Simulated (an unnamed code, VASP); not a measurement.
**CdPtC4N4: VASP beside the unnamed code**

```
Cd Pt C N
1.0
     7.59731    0.00000    0.00000
     0.00000    7.59731    0.00000
     0.00000    0.00000    5.22708
Cd Pt C N
1 1 4 4
Direct
  0.50000 0.50000 0.00000
  0.00000 0.00000 0.00000
  0.18424 0.81576 0.00000
  0.81576 0.18424 0.00000
  0.18424 0.18424 0.00000
  0.81576 0.81576 0.00000
  0.29276 0.70724 0.00000
  0.70724 0.29276 0.00000
  0.29276 0.29276 0.00000
  0.70724 0.70724 0.00000
```

Alike in both runs: functional PBE; k mesh 4 × 4 × 8; occupations gaussian, width 0.02 eV; no spin polarisation.

The unnamed code relaxed the structure, and its values are those at the end. VASP's run is a single point on that final structure, the one shown.

|  | VASP | unnamed code |
| --- | --- | --- |
| version | VASP 6.6.1 | unnamed code |
| potentials or method | VASP PAW PBE potentials, release 64 (Cd, Pt, C, N) | scalar-relativistic, plane waves, PAW |
| plane-wave cutoff (eV) | 520 | 420 |
| valence electrons in the cell | 58 | 74 |

|  | VASP | unnamed code | unnamed code less VASP |
| --- | --- | --- | --- |
| gap on the k mesh at the Fermi level (eV) | 3.23 | 3.26 | +0.031 |
| least direct gap on the mesh (eV) | 3.27 | 3.31 | +0.032 |
| pressure (GPa) | 0.3 | 0.0 | -0.32 |
| rms of the force components (eV/Å) | 0.194 | 0.002 | -0.1922 |

One of these differences is far larger than is usual between the two programs; its cause wasn't traced. With one functional, cell and mesh, what is left measures potentials, basis and numerics. VASP's potentials hold 58 valence electrons a cell and the unnamed code's 74, so a difference there can come from the potentials and not from the codes.

Neither program's run includes spin-orbit coupling. Noted on VASP's run: the standard files for N, O and F lose accuracy on very short bonds.

Cost of the runs:

- unnamed code: 189 s of wall time on 1 thread of an AMD EPYC 9R45 (Zen 5), started by `dft run input.yaml --threads 1 --pin off --max-ram 2560MiB --backend cpu --events-out ev --progress --plain --runs-dir out`.

Each time is that of a single run on a shared host, so it is rough. The unnamed code's time covers its whole relaxation, of 27 steps. The unnamed code was a development build. These times show the scale of the cost.
